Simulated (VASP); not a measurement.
A run of VASP 6.6.1 is set up as follows.

INCAR

```
SYSTEM = Ti2W3N5
ALGO = Normal
EDIFF = 1E-6
ENCUT = 600
GGA = PE
GGA_COMPAT = .False.
ISIF = 2
ISMEAR = 0
LASPH = .True.
LCHARG = .True.
LELF = .True.
LREAL = .False.
LVHAR = .True.
LWAVE = .False.
NBANDS = 56
NELM = 120
PREC = Accurate
SIGMA = 0.1
```

File KPOINTS:

```
k-points
0
Gamma
  18 18 4
  0 0 0
```

The input POSCAR:

```
Ti2W3N5
1.0
    2.8774881478      0.0000000000      0.0000000000
   -1.4387440739      2.4919778351      0.0000000000
    0.0000000000      0.0000000000     14.0690392908
Ti W N
2 3 5
Direct
    0.3333333333      0.6666666667      0.1993639263
    0.3333333333      0.6666666667      0.8006360737
    0.3333333333      0.6666666667      0.0000000000
    0.3333333333      0.6666666667      0.3981160173
    0.3333333333      0.6666666667      0.6018839827
    0.0000000000      0.0000000000      0.9029972283
    0.0000000000      0.0000000000      0.0970027717
    0.0000000000      0.0000000000      0.3022044856
    0.0000000000      0.0000000000      0.5000000000
    0.0000000000      0.0000000000      0.6977955144
```

Potentials or basis: VASP PAW PBE potentials, release 64 (Ti_sv, W_sv, N).

Run with:

```bash
$ cat potpaw_PBE.64/Ti_sv/POTCAR potpaw_PBE.64/W_sv/POTCAR potpaw_PBE.64/N/POTCAR > POTCAR
$ mpirun -np 1 vasp_std > vasp.out
```

(1) Estimate the pressure.

(2) Predict the largest force.

(3) Estimate the band gap on the k mesh.

## Answers

(1) 1.1 GPa.

(2) 0.057 eV/Å.

(3) zero (an odd number of electrons rules out a gap without spin polarisation).

Caveat: spin-orbit coupling is left out, which moves the levels of the heavy elements.

Cost: the PBE single point behind this (10 atoms in its input) took 16 min on one MPI rank of Intel Xeon Platinum 8259CL (Skylake/Cascade Lake). The host was shared, so the time is rough.
